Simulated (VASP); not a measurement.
Wanted: the native input for a VASP 6.6.1 run.

| Property | Result |
| --- | --- |
| Task | single point |
| Functional | PBE |
| Potentials or basis | VASP PAW PBE potentials, release 64 (Sn_d, Si, O) |
| Cutoff | 520 eV |
| k mesh | 6 × 6 × 4 |
| Occupations | fermi-dirac, width 0.02 eV |
| Spin | no spin polarisation |
| Dipole correction | no |
| Further INCAR settings | ALGO = Normal; EDIFF = 1e-07; NBANDS = 59 |

The structure of SiSn3O8 lies in POSCAR:

```
SiSn3O8
1.0
    3.2646450977     -3.2571296496      0.0000000000
    3.2646450977      3.2571296496      0.0000000000
    0.0000000000      0.0000000000      6.1545523894
Sn Si O
3 1 8
Direct
    0.5000000000      0.5000000000      0.2390411353
    0.5000000000      0.5000000000      0.7609588647
    0.0000000000      0.0000000000      0.5000000000
    0.0000000000      0.0000000000      0.0000000000
    0.1836606107      0.1836606107      0.2223396002
    0.8163393893      0.8163393893      0.2223396002
    0.7185138694      0.2814861306      0.0000000000
    0.2814861306      0.7185138694      0.0000000000
    0.1836606107      0.1836606107      0.7776603998
    0.8163393893      0.8163393893      0.7776603998
    0.6923249004      0.3076750996      0.5000000000
    0.3076750996      0.6923249004      0.5000000000
```

These files were run (other wordings do the same):

INCAR

```
SYSTEM = SiSn3O8
ALGO = Normal ; EDIFF = 1E-7
ENCUT = 520 ; GGA = PE
ISIF = 2 ; ISMEAR = -1
LASPH = .True. ; LCHARG = .False.
LREAL = .False. ; LWAVE = .False.
NBANDS = 59 ; NELM = 60
PREC = Accurate ; SIGMA = 0.02
```

KPOINTS

```
k-points
0
Gamma
  6 6 4
  0 0 0
```

Potentials or basis: VASP PAW PBE potentials, release 64 (Sn_d, Si, O).

Launch:

```sh
$ cat potpaw_PBE.64/Sn_d/POTCAR potpaw_PBE.64/Si/POTCAR potpaw_PBE.64/O/POTCAR > POTCAR
$ mpirun -np 1 vasp_std > vasp.out
```

Results of the run:

```json
{
  "Pressure": "8.8 GPa",
  "Largest force": "0.224 eV/Å",
  "Band gap on the k mesh": "1.42 eV"
}
```

Caveat: the cell stands under pressure; spin-orbit coupling is left out, which moves the levels of the heavy elements.

Run time: 12 min on 1 thread of Oxide Virtual Turin-like Processor, on a shared host, peak memory 0.35 GiB.
